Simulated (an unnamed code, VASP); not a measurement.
Given: the input of a run of the unnamed code on CdSe.

Contents of input.yaml:

```yaml
crystal:
  lattice:
    - [0.0, 2.8929913891, 2.8929913891]
    - [2.8929913891, 0.0, 2.8929913891]
    - [2.8929913891, 2.8929913891, 0.0]
  atoms:
    - { symbol: Cd, position: [0.0, 0.0, 0.0] }
    - { symbol: Se, position: [0.5, 0.5, 0.5] }
hamiltonian:
  xc: pbe0
  pseudopotentials: { kind: paw }
kpoints:
  mp_grid: { grid: [4, 4, 4] }
scf:
  occupations: { method: fermi_dirac, width: 0.05 }
output:
  forces: true
  stress: true
  eigenvalues: true
```

Potentials or basis: unnamed-code PAW.

Run with:

```bash
$ dft run input.yaml --threads 2 --pin off --max-ram 5632MiB --backend cpu --events-out ev --progress --plain --runs-dir out
```

Set up the same calculation for VASP 6.6.1. Potentials there: VASP PAW PBE potentials, release 64 (Cd, Se).

As run (the cutoff follows the program's own potentials):

POSCAR

```
CdSe
1.0
    0.0000000000      2.8929913891      2.8929913891
    2.8929913891      0.0000000000      2.8929913891
    2.8929913891      2.8929913891      0.0000000000
Cd Se
1 1
Direct
    0.0000000000      0.0000000000      0.0000000000
    0.5000000000      0.5000000000      0.5000000000
```

The input INCAR.step1:

```
SYSTEM = CdSe
ALGO = Normal
EDIFF = 1E-5
ENCUT = 520
GGA = PE
ISIF = 2
ISMEAR = -1
LASPH = .TRUE.
LREAL = .FALSE.
LWAVE = .TRUE.
NBANDS = 16
NELM = 60
PREC = Accurate
SIGMA = 0.05
```

The input INCAR.step2:

```
SYSTEM = CdSe
AEXX = 0.25
ALGO = Normal
EDIFF = 1E-6
ENCUT = 520
GGA = PE
ISIF = 2
ISMEAR = -1
ISTART = 1
LASPH = .TRUE.
LCHARG = .TRUE.
LELF = .TRUE.
LHFCALC = .TRUE.
LREAL = .FALSE.
LVHAR = .TRUE.
LWAVE = .FALSE.
NBANDS = 16
NELM = 60
PREC = Accurate
PRECFOCK = Normal
SIGMA = 0.05
```

The input KPOINTS:

```
k-points
0
G
  4 4 4
  0 0 0
```

Potentials or basis: VASP PAW PBE potentials, release 64 (Cd, Se).

Command:

```sh
$ cat potpaw_PBE.64/Cd/POTCAR potpaw_PBE.64/Se/POTCAR > POTCAR
$ cp INCAR.step1 INCAR
$ mpirun -np 1 vasp_std > vasp.out
$ cp INCAR.step2 INCAR
$ mpirun -np 1 vasp_std > vasp.out
```

Both were run:

|  | VASP | unnamed code | unnamed code less VASP |
| --- | --- | --- | --- |
| gap on the k mesh at the Fermi level (eV) | 1.10 | 1.04 | -0.054 |
| least direct gap on the mesh (eV) | 2.16 | 2.13 | -0.033 |
| pressure (GPa) | -2.8 | -2.9 | -0.07 |

VASP's potentials hold 18 valence electrons a cell and the unnamed code's 36, so a difference there can come from the potentials and not from the codes.

The k mesh is coarse, so the values compare programs but aren't converged.

Cost of the runs:

- unnamed code: 8.8 s of wall time on 2 threads of an Intel Xeon Platinum 8488C (Sapphire Rapids), started by `dft run input.yaml --threads 2 --pin off --max-ram 5632MiB --backend cpu --events-out ev --progress --plain --runs-dir out`.

Each run was timed once on a shared host, so it is rough. A run may also have computed things that aren't shown. The unnamed code was a development build. These times show the scale of the cost.
